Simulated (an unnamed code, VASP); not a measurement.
BAs: VASP beside the unnamed code

```
CELL_PARAMETERS angstrom
0.00000 2.38850 2.38850
2.38850 0.00000 2.38850
2.38850 2.38850 0.00000
ATOMIC_POSITIONS crystal
As 0.75000 0.75000 0.75000
B 0.00000 0.00000 0.00000
```

Alike in both runs: task single point; functional PBE-based global hybrid with a share of 0.5 of exact exchange; k mesh 6 × 6 × 6; occupations fermi-dirac, width 0.05 eV; no spin polarisation.

|  | VASP | unnamed code |
| --- | --- | --- |
| version | VASP 6.6.1 | unnamed code |
| potentials or method | VASP PAW PBE potentials, release 64 (As, B) | unnamed-code PAW |
| plane-wave cutoff (eV) | 520 | 420 |
| valence electrons in the cell | 8 | 18 |

VASP gave:

* gap on the k mesh at the Fermi level (eV): 4.11
* least direct gap on the mesh (eV): 6.46
* pressure (GPa): -4.6

Q: Estimate the unnamed code's values.

A: gap on the k mesh at the Fermi level (eV): 4.03; least direct gap on the mesh (eV): 6.39; pressure (GPa): -3.6.

VASP's potentials were made for PBE, not for PBE-based global hybrid. VASP's potentials hold 8 valence electrons a cell and the unnamed code's 18, so a difference there can come from the potentials and not from the codes.

Cost of the runs:

- unnamed code: 19 s of wall time on 1 thread of an Intel Xeon at 2.3 GHz, started by `dft run input.yaml --threads 1 --pin off --max-ram 3584MiB --backend cpu --events-out ev --progress --plain --runs-dir out`.

Each time is that of a single run on a shared host, so it is rough. A run may also have computed things that aren't shown. The unnamed code was a development build. These times show the scale of the cost.
